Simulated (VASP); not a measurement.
# InH2F3 (Amm2) in VASP: single point with PBE

Aim: the single point of InH2F3 with PBE.

Program: VASP 6.6.1. These are calculated values, not measurements. Logs are shortened: lines on timing, memory, paths and dates and some standing lists are left out, and cuts for length are marked.

### Step 1. The cell of the first run

Symmetry: Amm2, No. 38, orthorhombic system. Conventional cell: a = 3.444 Å, b = 5.999 Å, c = 7.349 Å, α = 90.00°, β = 90.00°, γ = 90.00°. In (site symmetry mm2) has 9 H at 2.68 to 3.74 Å and 12 F at 2.94 to 3.72 Å and 2 In at 3.44 Å within 3.8 Å. Within 1.5 Å of H (site symmetry mm2) lie 2 F at 1.14 Å. Within 1.3 Å of H (site symmetry mm2) lie 1 F at 0.95 Å. F (site symmetry mm2) has 1 H at 0.95 Å within 1.3 Å. F (site symmetry m) has 1 H at 1.14 Å within 1.5 Å.

The cell was generated, and may not be a known phase.

### Step 2. Single point, PBE

Input file INCAR:

```
SYSTEM = InH2F3
ALGO = Normal
EDIFF = 1E-6
ENCUT = 600
GGA = PE
GGA_COMPAT = .False.
ISIF = 2
ISMEAR = 0
LASPH = .True.
LCHARG = .False.
LREAL = .False.
LWAVE = .False.
NBANDS = 27
NELM = 120
PREC = Accurate
SIGMA = 0.1
```

Input file KPOINTS:

```
k-points
0
Gamma
  6 4 4
  0 0 0
```

Input file POSCAR:

```
InH2F3
1.0
    3.4436953946      0.0000000000      0.0000000000
    0.0000000000      2.9997496496      3.6743554160
    0.0000000000     -2.9997496496      3.6743554160
In H F
1 2 3
Direct
    0.5000000000      0.7467566995      0.7467566995
    0.0000000000      0.0535293833      0.0535293833
    0.5000000000      0.3821768218      0.3821768218
    0.5000000000      0.2532330346      0.2532330346
    0.0000000000      0.2209530558      0.8433519650
    0.0000000000      0.8433519650      0.2209530558
```

Potentials or basis: VASP PAW PBE potentials, release 64 (In_d, H, F).

On the command line:

```
$ cat potpaw_PBE.64/In_d/POTCAR potpaw_PBE.64/H/POTCAR potpaw_PBE.64/F/POTCAR > POTCAR
$ mpirun -np 1 vasp_std > vasp.out
```

OUTCAR:

```text
SYSTEM = InH2F3
   EDIFF = 1E-6
   ENCUT = 600
   GGA = PE
   ISIF = 2
   ISMEAR = 0
   LASPH = .True.
   LREAL = .False.
   NELM = 120
   PREC = Accurate

 ion  position               nearest neighbor table
   1  0.500  0.747  0.747-   5 2.94   6 2.94   5 2.94   6 2.94
   2  0.000  0.054  0.054-   5 1.14   6 1.14
   3  0.500  0.382  0.382-   4 0.95
   4  0.500  0.253  0.253-   3 0.95
   5  0.000  0.221  0.843-   2 1.14   1 2.94   1 2.94
   6  0.000  0.843  0.221-   2 1.14   1 2.94   1 2.94

  LATTYP: Found a base centered orthorhombic cell.
 ALAT       =     5.9994992992
 B/A-ratio  =     1.2248873557
 C/A-ratio  =     0.5739971326

  Lattice vectors:

 A1 = (   0.0000000000,   2.9997496496,  -3.6743554160)
 A2 = (   0.0000000000,   2.9997496496,   3.6743554160)
 A3 = (   3.4436953946,   0.0000000000,   0.0000000000)

Analysis of symmetry for initial positions (statically):
=====================================================================
 Subroutine PRICEL returns:
 Original cell was already a primitive cell.

 Routine SETGRP: Setting up the symmetry group for a
 base centered orthorhombic supercell.

 Subroutine GETGRP returns: Found  4 space group operations
 (whereof  4 operations were pure point group operations)
 out of a pool of  8 trial point group operations.

The static configuration has the point symmetry C_2v.

Analysis of symmetry for dynamics (positions and initial velocities):
=====================================================================
 Subroutine PRICEL returns:
 Original cell was already a primitive cell.

 Routine SETGRP: Setting up the symmetry group for a
 base centered orthorhombic supercell.

 Subroutine GETGRP returns: Found  4 space group operations
 (whereof  4 operations were pure point group operations)
 out of a pool of  8 trial point group operations.

The dynamic configuration has the point symmetry C_2v.

 Subroutine INISYM returns: Found  4 space group operations
 (whereof  4 operations are pure point group operations),
 and found     1 'primitive' translations

----------------------------------------------------------------------------------------

                                     Primitive cell

  volume of cell :      75.9138

  direct lattice vectors                    reciprocal lattice vectors
     3.443695395  0.000000000  0.000000000     0.290385730  0.000000000  0.000000000
     0.000000000  2.999749650  3.674355416     0.000000000  0.166680576  0.136078289
     0.000000000 -2.999749650  3.674355416     0.000000000 -0.166680576  0.136078289

  length of vectors
     3.443695395  4.743351735  4.743351735     0.290385730  0.215173686  0.215173686

  position of ions in fractional coordinates (direct lattice)
     0.500000000  0.746756699  0.746756699
     0.000000000  0.053529383  0.053529383
     0.500000000  0.382176822  0.382176822
     0.500000000  0.253233035  0.253233035
     0.000000000  0.220953056  0.843351965
     0.000000000  0.843351965  0.220953056

  ion indices of the primitive-cell ions
   primitive index   ion index
                 1           1
                 2           2
                 3           3
                 4           4
                 5           5
                 6           6

----------------------------------------------------------------------------------------

 KPOINTS: k-points

Automatic generation of k-mesh.
 Grid dimensions read from file:
 generate k-points for:    6    4    4

 Generating k-lattice:

  Cartesian coordinates                     Fractional coordinates (reciprocal lattice)
     0.048397622  0.000000000  0.000000000     0.166666667  0.000000000  0.000000000
     0.000000000  0.041670144  0.034019572     0.000000000  0.250000000 -0.000000000
     0.000000000 -0.041670144  0.034019572     0.000000000 -0.000000000  0.250000000

  Length of vectors
     0.048397622  0.053793422  0.053793422

  Shift w.r.t. Gamma in fractional coordinates (k-lattice)
     0.000000000  0.000000000  0.000000000

 Subroutine IBZKPT returns following result:
 ===========================================

 Found     28 irreducible k-points:

 Following reciprocal coordinates:
            Coordinates               Weight
  0.000000  0.000000  0.000000      1.000000
  0.166667  0.000000  0.000000      2.000000
  0.333333  0.000000  0.000000      2.000000
  0.500000  0.000000  0.000000      1.000000
  0.000000  0.250000 -0.000000      4.000000
  0.166667  0.250000 -0.000000      8.000000
[... 16 lines left out ...]
  0.333333 -0.250000  0.250000      4.000000
  0.500000 -0.250000  0.250000      2.000000
 [... further k-points ...]
   k-points           NKPTS =     28   k-points in BZ     NKDIM =     28   number of bands    NBANDS=     27
   number of dos      NEDOS =    301   number of ions     NIONS =      6
   total plane-waves  NPLWV =  44800
   dimension x,y,z NGX =    28 NGY =   40 NGZ =   40
   dimension x,y,z NGXF=    56 NGYF=   80 NGZF=   80
   ions per type =               1   2   3
   NGX,Y,Z   is equivalent  to a cutoff of  13.52, 14.02, 14.02 a.u.
   NGXF,Y,Z  is equivalent  to a cutoff of  27.03, 28.04, 28.04 a.u.
 SYSTEM =  InH2F3
   PREC   = accura    normal or accurate (medium, high low for compatibility)
   ISTART =      0    job   : 0-new  1-cont  2-samecut
   ICHARG =      2    charge: 1-file 2-atom 10-const
   ISPIN  =      1    spin polarized calculation?
   LNONCOLLINEAR =      F non collinear calculations
   LSORBIT =      F    spin-orbit coupling
   LASPH  =      T    aspherical Exc in radial PAW
   ENCUT  =  600.0 eV  44.10 Ry    6.64 a.u.   6.88  9.47  9.47*2*pi/ulx,y,z
   NELM   =    120;   NELMIN=  2; NELMDL= -5     # of ELM steps
   EDIFF  = 0.1E-05   stopping-criterion for ELM
   LREAL  =      F    real-space projection
   EDIFFG = 0.1E-04   stopping-criterion for IOM
   NSW    =      0    number of steps for IOM
   IBRION =     -1    ionic relax: 0-MD 1-quasi-New 2-CG
   NFREE  =      0    steps in history (QN), initial steepest desc. (CG)
   ISIF   =      2    stress and relaxation
   ISYM   =      2    0-nonsym 1-usesym 2-fastsym
   POTIM  = 0.5000    time-step for ionic-motion
   TEBEG  =    0.0;   TEEND  =   0.0 temperature during run
   PSTRESS=    0.0 pullay stress
   NELECT =      36.0000    total number of electrons
   NUPDOWN=      -1.0000    fix difference up-down
   EMIN   =  10.00;   EMAX   =-10.00  energy-range for DOS
   EFERMI =   0.00;   METHOD = LEGACY
   ISMEAR =     0;   SIGMA  =   0.10  broadening in eV -4-tet -1-fermi 0-gaus
   EFERMI_NEDOS =   21; number of points for ismear=-14 and -15
   IALGO  =     38    algorithm
   IMIX   =      4    mixing-type and parameters
     AMIX     =   0.40;   BMIX     =  1.00
     AMIX_MAG =   1.60;   BMIX_MAG =  1.00
  volume/ion in A,a.u.               =      12.65        85.38
  Fermi-wavevector in a.u.,A,eV,Ry     =   1.276641  2.412501 22.174933  1.629812
  Thomas-Fermi vector in A             =   2.409285
   LORBIT       =      0    0 simple, 1 ext, 2 COOP (PROOUT), +10 PAW based schemes
   GGA     = PE    functional components
   LHFCALC =     F    Hartree Fock is set to
   AEXX    =    0.0000 exact exchange contribution
   IVDW    =     0    specifies the selected vdW correction
   LEPSILON=     F    determine dielectric tensor
   LRPA    =     F    only Hartree local field effects (RPA)
 non-spin polarized calculation
 Gauss-broadening in eV      SIGMA  =   0.10
  energy-cutoff  :      600.00
  volume of cell :       75.91
 maximum number of plane-waves:      2562
 NGX is ok and might be reduce to    28
   NGX = 13   NGY = 19   NGZ = 19

 number of electron      35.9999979 magnetization

 Free energy of the ion-electron system (eV)
  ---------------------------------------------------
  ext. energy  EPLUGINS =         0.00000000
  ---------------------------------------------------
  free energy    TOTEN  =       -23.57839862 eV

  energy without entropy =      -23.57839862  energy(sigma->0) =      -23.57839862

 E-fermi :   1.3239     XC(G=0):  -8.8485

 val. band max:        0.8869014476   @ k =   0.5000   0.0000   0.0000
 cond. band min:       2.8365158163   @ k =   0.5000   0.0000   0.0000
 fundamental gap:      1.9496143687
 Fermi energy:         1.3238516532

 k-point     1 :       0.0000    0.0000    0.0000
  band No.  band energies     occupation
      1     -23.6027      2.00000
      2     -21.8727      2.00000
      3     -20.6581      2.00000
      4     -12.2752      2.00000
      5     -12.1219      2.00000
      6     -12.1040      2.00000
[... 19 lines left out ...]
     26      13.5117      0.00000
     27      17.2451      0.00000

 k-point     2 :       0.1667    0.0000    0.0000
  band No.  band energies     occupation
      1     -23.5869      2.00000
      2     -21.8727      2.00000
      3     -20.6489      2.00000
      4     -12.2201      2.00000
      5     -12.1203      2.00000
      6     -12.1163      2.00000
[... 19 lines left out ...]
     26      14.4350      0.00000
     27      15.3182      0.00000

 k-point     3 :       0.3333    0.0000    0.0000
  band No.  band energies     occupation
      1     -23.5548      2.00000
      2     -21.8732      2.00000
      3     -20.6303      2.00000
      4     -12.1680      2.00000
      5     -12.1363      2.00000
      6     -12.1288      2.00000
[... 19 lines left out ...]
     26      13.3899      0.00000
     27      14.4385      0.00000

 k-point     4 :       0.5000    0.0000    0.0000
  band No.  band energies     occupation
      1     -23.5386      2.00000
      2     -21.8736      2.00000
      3     -20.6210      2.00000
      4     -12.1918      2.00000
      5     -12.1503      2.00000
      6     -12.1251      2.00000
[... 19 lines left out ...]
     26      13.3858      0.00000
     27      14.8327      0.00000

 k-point     5 :       0.0000    0.2500   -0.0000
  band No.  band energies     occupation
      1     -23.5963      2.00000
      2     -21.8729      2.00000
      3     -20.6664      2.00000
      4     -12.2754      2.00000
      5     -12.1269      2.00000
      6     -12.1053      2.00000
[... 19 lines left out ...]
     26      13.8587      0.00000
     27      16.0106      0.00000

 k-point     6 :       0.1667    0.2500   -0.0000
  band No.  band energies     occupation
      1     -23.5818      2.00000
      2     -21.8713      2.00000
      3     -20.6573      2.00000
      4     -12.2198      2.00000
      5     -12.1230      2.00000
      6     -12.1189      2.00000
[... 444 lines left out ...]
      1     -23.5900      2.00000
      2     -21.8728      2.00000
      3     -20.6748      2.00000
      4     -12.2749      2.00000
      5     -12.1315      2.00000
      6     -12.1062      2.00000
[... 19 lines left out ...]
     26      14.3565      0.00000
     27      15.3630      0.00000

 k-point    22 :       0.1667   -0.2500    0.2500
  band No.  band energies     occupation
      1     -23.5767      2.00000
      2     -21.8697      2.00000
      3     -20.6658      2.00000
      4     -12.2188      2.00000
      5     -12.1272      2.00000
      6     -12.1201      2.00000
[... 19 lines left out ...]
     26      14.0258      0.00000
     27      15.1864      0.00000

 k-point    23 :       0.3333   -0.2500    0.2500
  band No.  band energies     occupation
      1     -23.5500      2.00000
      2     -21.8635      2.00000
      3     -20.6478      2.00000
      4     -12.1568      2.00000
      5     -12.1361      2.00000
      6     -12.1234      2.00000
[... 19 lines left out ...]
     26      14.2676      0.00000
     27      15.2242      0.00000

 k-point    24 :       0.5000   -0.2500    0.2500
  band No.  band energies     occupation
      1     -23.5364      2.00000
      2     -21.8605      2.00000
      3     -20.6386      2.00000
      4     -12.1754      2.00000
      5     -12.1423      2.00000
      6     -12.1281      2.00000
[... 19 lines left out ...]
     26      14.3919      0.00000
     27      15.2419      0.00000

 [... further k-points ...]

------------------------ aborting loop because EDIFF is reached ----------------------------------------

  FORCE on cell =-STRESS in cart. coord.  units (eV):
  Direction    XX          YY          ZZ          XY          YZ          ZX
  --------------------------------------------------------------------------------------
  -------------------------------------------------------------------------------------
  Total        1.3024055      0.4094352      1.2661403      0.0000000      0.0000000      0.0000000
  in kB       27.4875426      8.6412161     26.7221575      0.0000000      0.0000000      0.0000000
  external PRESSURE =      20.9503054 kB  Pullay stress =       0.0000000 kB

 VOLUME and BASIS-vectors are now :
 -----------------------------------------------------------------------------
  energy-cutoff  :      600.00
  volume of cell :       75.91
      direct lattice vectors                 reciprocal lattice vectors
     3.443695395  0.000000000  0.000000000     0.290385730  0.000000000  0.000000000
     0.000000000  2.999749650  3.674355416     0.000000000  0.166680576  0.136078289
     0.000000000 -2.999749650  3.674355416     0.000000000 -0.166680576  0.136078289

 POSITION                                       TOTAL-FORCE (eV/Angst)
 -----------------------------------------------------------------------------------
      1.72185      0.00000      5.48770         0.000000     -0.000000      0.083536
      0.00000      0.00000      0.39337         0.000000     -0.000000     -0.029935
      1.72185      0.00000      2.80851         0.000000     -0.000000     -0.079336
      1.72185      0.00000      1.86094         0.000000     -0.000000      0.772103
      0.00000     -1.86704      3.91063         0.000000      0.622047     -0.373184
      0.00000      1.86704      3.91063         0.000000     -0.622047     -0.373184
 -----------------------------------------------------------------------------------
    total drift:                                0.000000      0.000000      0.000278

  FREE ENERGIE OF THE ION-ELECTRON SYSTEM (eV)
  ---------------------------------------------------
  free  energy   TOTEN  =       -23.5783986180 eV

  energy  without entropy=      -23.5783986180  energy(sigma->0) =      -23.57839862
```

Run time: 67 s. Hardware: 1 thread of Intel Xeon (Emerald Rapids), shared host; peak memory 0.24 GiB.

What came out:

- Free energy: -23.5784 eV
- Pressure: 2.1 GPa
- Largest force: 0.772 eV/Å
- Band gap on the k mesh: 1.95 eV

Forces on the atoms (eV/Å):
```
In   0.000  0.000  0.084
H    0.000  0.000 -0.030
H    0.000  0.000 -0.079
F    0.000  0.000  0.772
F    0.000  0.622 -0.373
F    0.000 -0.622 -0.373
```

Caveat: spin-orbit coupling is left out, which moves the levels of the heavy elements. A k mesh can miss the band edges.
